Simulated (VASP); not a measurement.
Input of a VASP 6.6.1 run:

INCAR

```
SYSTEM = ZnSiP2
ALGO = Normal
EDIFF = 1E-7
EDIFFG = -0.01
ENCUT = 450
GGA = PE
GGA_COMPAT = .FALSE.
IBRION = 2
ISIF = 2
ISMEAR = -1
LASPH = .TRUE.
LCHARG = .FALSE.
LREAL = .FALSE.
LWAVE = .FALSE.
NELM = 120
NELMIN = 4
NSW = 60
PREC = Accurate
SIGMA = 0.05
```

Contents of KPOINTS:

```
k-points
0
G
  5 5 5
  0 0 0
```

POSCAR

```
ZnSiP2
1.0
   -2.6867032364      2.6867032364      5.2300306318
    2.6867032364     -2.6867032364      5.2300306318
    2.6867032364      2.6867032364     -5.2300306318
Zn P Si
2 4 2
Direct
    0.7500000000      0.2500000000      0.5000000000
    0.0000000000      0.0000000000      0.0000000000
    0.1423012000      0.6250000000      0.0173012000
    0.6076988000      0.1250000000      0.9826988000
    0.8750000000      0.8576988000      0.4826988000
    0.3750000000      0.3923012000      0.5173012000
    0.2500000000      0.7500000000      0.5000000000
    0.5000000000      0.5000000000      0.0000000000
```

Potentials or basis: VASP PAW PBE potentials, release 64 (Zn, P, Si).

Run with:

```console
$ cat potpaw_PBE.64/Zn/POTCAR potpaw_PBE.64/P/POTCAR potpaw_PBE.64/Si/POTCAR > POTCAR
$ mpirun -np 1 vasp_std > vasp.out
```

Q: Predict the energy gained by relaxing.

A: 0.0 meV/atom.

Q: Predict the band gap on the k mesh.

A: 1.31 eV.

Stress tensor (GPa, compression positive):
```
2.17 0.00 0.00
0.00 2.17 0.00
0.00 0.00 2.10
```

A k mesh can miss the band edges.

A run of the PBE relaxation behind this (8 atoms in its input) took 85 s of wall time on one MPI rank of Intel Xeon 6975P-C (Granite Rapids). The host was shared, so the time is rough.
